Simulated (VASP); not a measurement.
Wanted: the native input for a VASP 6.6.1 run.

* Task: single point
* Functional: r2SCAN
* Potentials or basis: VASP PAW PBE potentials, release 64 (Mg, Se)
* Cutoff: 660 eV
* k mesh: 8 × 8 × 8
* Occupations: gaussian, width 0.05 eV
* Spin: no spin polarisation
* Dipole correction: no
* Further INCAR settings: ALGO = Normal; EDIFF = 1e-06; NBANDS = 11

MgSe:

```
CELL_PARAMETERS angstrom
0.00000 2.73610 2.73610
2.73610 0.00000 2.73610
2.73610 2.73610 0.00000
ATOMIC_POSITIONS crystal
Mg 0.00000 0.00000 0.00000
Se 0.50000 0.50000 0.50000
```

The input as run:

POSCAR

```
MgSe
1.0
    0.0000000000      2.7361005038      2.7361005038
    2.7361005038      0.0000000000      2.7361005038
    2.7361005038      2.7361005038      0.0000000000
Mg Se
1 1
Direct
    0.0000000000      0.0000000000      0.0000000000
    0.5000000000      0.5000000000      0.5000000000
```

INCAR.step1

```
ALGO = Normal ; EDIFF = 1E-5
ENCUT = 660 ; GGA = PE
GGA_COMPAT = F ; ISMEAR = 0
LASPH = T ; LCHARG = F
LREAL = F ; LWAVE = T
NBANDS = 11 ; NELM = 120
PREC = Accurate ; SIGMA = 0.05
```

INCAR.step2

```
ALGO = Normal ; EDIFF = 1E-6
ENCUT = 660 ; GGA_COMPAT = F
ISIF = 2 ; ISMEAR = 0
ISTART = 1 ; LASPH = T
LCHARG = T ; LELF = T
LMIXTAU = T ; LREAL = F
LVHAR = T ; LWAVE = F
METAGGA = R2SCAN ; NBANDS = 11
NELM = 120 ; PREC = Accurate
SIGMA = 0.05
```

KPOINTS

```
k-points
0
Gamma
  8 8 8
```

Potentials or basis: VASP PAW PBE potentials, release 64 (Mg, Se).

Command:

```console
$ cat potpaw_PBE.64/Mg/POTCAR potpaw_PBE.64/Se/POTCAR > POTCAR
$ cp INCAR.step1 INCAR
$ mpirun -np 1 vasp_std > vasp.out
$ cp INCAR.step2 INCAR
$ mpirun -np 1 vasp_std > vasp.out
```

Results of the run:

```json
{
  "Pressure": "-0.3 GPa",
  "Band gap on the k mesh": "2.44 eV (least direct gap 3.41 eV)"
}
```

Caveat: the PAW data sets were made with another functional, which shifts forces and pressure a little.

It took 120 s on 1 thread of Intel Xeon 8259CL (shared host), peak memory 0.2 GiB.
